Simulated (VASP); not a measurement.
LiGa, 4 atoms in the cell. Symmetry: Fd-3m, No. 227, cubic system. The conventional cell has a = 6.050 Å, b = 6.050 Å, c = 6.050 Å, α = 90.00°, β = 90.00°, γ = 90.00°. Li (site symmetry -43m) has 10 Ga at 2.62 to 3.03 Å and 4 Li at 2.62 Å within 3.5 Å. Ga (site symmetry -43m) has 4 Ga at 2.62 Å and 10 Li at 2.62 to 3.03 Å within 3.5 Å. 

```yaml
Program: VASP 6.6.1
Task: relaxation of cell and atoms
Functional: LDA
Potentials_or_basis: VASP PAW LDA potentials, release 64 (Li_sv, Ga_d)
Cutoff: 600 eV
k_mesh: 12 × 12 × 12
Occupations: fermi-dirac, width 0.15 eV
Spin: no spin polarisation
Dipole_correction: no
Further_INCAR_settings: ALGO = Normal; EDIFF = 1e-06; IBRION = 2; EDIFFG = -0.001; NSW = 80; ISIF = 3
```

Potentials or basis: VASP PAW LDA potentials, release 64 (Li_sv, Ga_d).

Command:

```bash
$ cat potpaw_LDA.64/Li_sv/POTCAR potpaw_LDA.64/Ga_d/POTCAR > POTCAR
$ mpirun -np 1 vasp_std > vasp.out
```

Hardware: 1 thread of Intel(R) Xeon(R) Platinum 8259CL CPU @ 2.50GHz (Skylake/Cascade Lake), with other jobs on the host.

Q: Estimate the wall time of this run.

A: Wall time 2.1 min on 1 thread of Intel(R) Xeon(R) Platinum 8259CL CPU @ 2.50GHz (Skylake/Cascade Lake) (shared host), peak memory 0.24 GiB. Counts: scf iterations 22, k points 72, ion steps 3.
